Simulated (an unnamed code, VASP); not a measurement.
**One calculation of Hf, two programs**

```
Hf
1.0
     3.27555    0.00000    0.00000
    -1.63778    2.83671    0.00000
     0.00000    0.00000   10.47208
Hf
4
Direct
  0.00000 0.00000 0.00000
  0.00000 0.00000 0.50000
  0.33333 0.66667 0.25000
  0.66667 0.33333 0.75000
```

Alike in both runs: task single point; functional r2SCAN; k mesh 13 × 13 × 4; occupations fermi-dirac, width 0.1 eV; no spin polarisation.

```csv
,VASP,unnamed code
version,VASP 6.6.1,unnamed code
potentials or method,"VASP PAW PBE potentials, release 64 (Hf_pv)","plane waves (500 eV) with PAW, scalar-relativistic"
plane-wave cutoff (eV),520,500
valence electrons in the cell,40,104
```

```csv
,VASP,unnamed code,unnamed code less VASP
pressure (GPa),-8.1,-7.5,+0.59
"traceless stress, the component that is largest in VASP (GPa)",0.24,0.24,+0.003
```

VASP's potentials were made for PBE, not for r2SCAN. VASP's potentials hold 40 valence electrons a cell and the unnamed code's 104, so a difference there can come from the potentials and not from the codes.

Spin-orbit coupling is off throughout.

Time and hardware:

|  | VASP | unnamed code |
| --- | --- | --- |
| wall time | not given | 49 s |
| run on | 1 core | 1 thread |
| processor | Intel Xeon Platinum 8375C (Ice Lake) | Intel Xeon Platinum 8259CL (Skylake/Cascade Lake) |
| launch command | `mpirun -np 1 vasp_std > vasp.out` | `dft run input.yaml --threads 1 --pin off --max-ram 3584MiB --backend cpu --events-out ev --progress --plain --runs-dir out` |

Each run was timed once on a host shared with other jobs, which can slow it. A time includes anything else that the run computed. The unnamed code was a development build.
